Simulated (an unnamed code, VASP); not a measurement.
# One calculation of SiC, two programs

INCAR

```
SYSTEM = SiC
PREC = Accurate ; ENCUT = 600
EDIFF = 1E-6 ; ISMEAR = 0
SIGMA = 0.05 ; LREAL = .FALSE.
LASPH = .TRUE. ; NELM = 120
ALGO = Normal ; ISIF = 2
LWAVE = .FALSE. ; LCHARG = .TRUE.
GGA = PE ; LELF = .TRUE.
LVHAR = .TRUE. ; NBANDS = 26
GGA_COMPAT = .FALSE.
```

Contents of KPOINTS:

```
regular mesh
0
G
  12 12 4
  0 0 0
```

File POSCAR:

```
SiC
1.0
    3.4034717769      0.0000000000      0.0000000000
   -1.7017358884      2.6795391090      0.0000000000
    0.0000000000      0.0000000000      9.6561385333
Si C
4 4
Direct
    0.6666666667      0.3333333333      0.9378436843
    0.3333333333      0.6666666667      0.4378436843
    0.0000000000      0.0000000000      0.6878989045
    0.0000000000      0.0000000000      0.1878989045
    0.6666666667      0.3333333333      0.7498087506
    0.3333333333      0.6666666667      0.2498087506
    0.0000000000      0.0000000000      0.5004476606
    0.0000000000      0.0000000000      0.0004476606
```

Input for the unnamed code:

```yaml
crystal:
  lattice:
    - [3.4034717769, 0.0, 0.0]
    - [-1.7017358884, 2.679539109, 0.0]
    - [0.0, 0.0, 9.6561385333]
  atoms:
    - { symbol: Si, position: [0.6666666667, 0.3333333333, 0.9378436843] }
    - { symbol: Si, position: [0.3333333333, 0.6666666667, 0.4378436843] }
    - { symbol: Si, position: [0.0, 0.0, 0.6878989045] }
    - { symbol: Si, position: [0.0, 0.0, 0.1878989045] }
    - { symbol: C, position: [0.6666666667, 0.3333333333, 0.7498087506] }
    - { symbol: C, position: [0.3333333333, 0.6666666667, 0.2498087506] }
    - { symbol: C, position: [0.0, 0.0, 0.5004476606] }
    - { symbol: C, position: [0.0, 0.0, 0.0004476606] }
basis:
  ecutwfc: 520.0
kpoints:
  mp_grid: { grid: [12, 12, 4] }
hamiltonian:
  xc: pbe
  pseudopotentials: { kind: paw, paw: { folder: soft_1 } }
scf:
  occupations: { method: gaussian, width: 0.05 }
output:
  forces: true
  stress: true
  eigenvalues: true
```

Change from the starting cell: normal strain along x +0.1000, normal strain along z -0.0467.

Alike in both runs: task single point; functional PBE; k mesh 12 × 12 × 4; occupations gaussian, width 0.05 eV; no spin polarisation.

```csv
,VASP,unnamed code
version,VASP 6.6.1,unnamed code
potentials or method,"VASP PAW PBE potentials, release 64 (Si, C)","scalar-relativistic, plane waves, PAW"
plane-wave cutoff (eV),600,520
valence electrons in the cell,32,32
```

The unnamed code gave:

| Property | Result |
| --- | --- |
| gap on the k mesh at the Fermi level (eV) | 0.82 |
| least direct gap on the mesh (eV) | 2.34 |
| pressure (GPa) | -5.7 |
| traceless stress, the component that is largest in VASP (GPa) | -31.72 |
| rms of the force components (eV/Å) | 0.614 |

Question: Which values does VASP return?

Answer: gap on the k mesh at the Fermi level (eV): 0.80; least direct gap on the mesh (eV): 2.33; pressure (GPa): -5.9; traceless stress, the component that is largest in VASP (GPa): -31.84; rms of the force components (eV/Å): 0.613.

Atom by atom the forces differ by 0.002 eV/Å (rms over components).

How long it took:

- unnamed code: 12 s of wall time on 2 threads of an Intel Xeon Platinum 8488C (Sapphire Rapids), started by `dft run input.yaml --threads 2 --pin off --max-ram 4096MiB --backend cpu --events-out ev --progress --plain --runs-dir out`.

Each run was timed once on a shared host, so it is rough. A time includes anything else that the run computed. The unnamed code was a development build.
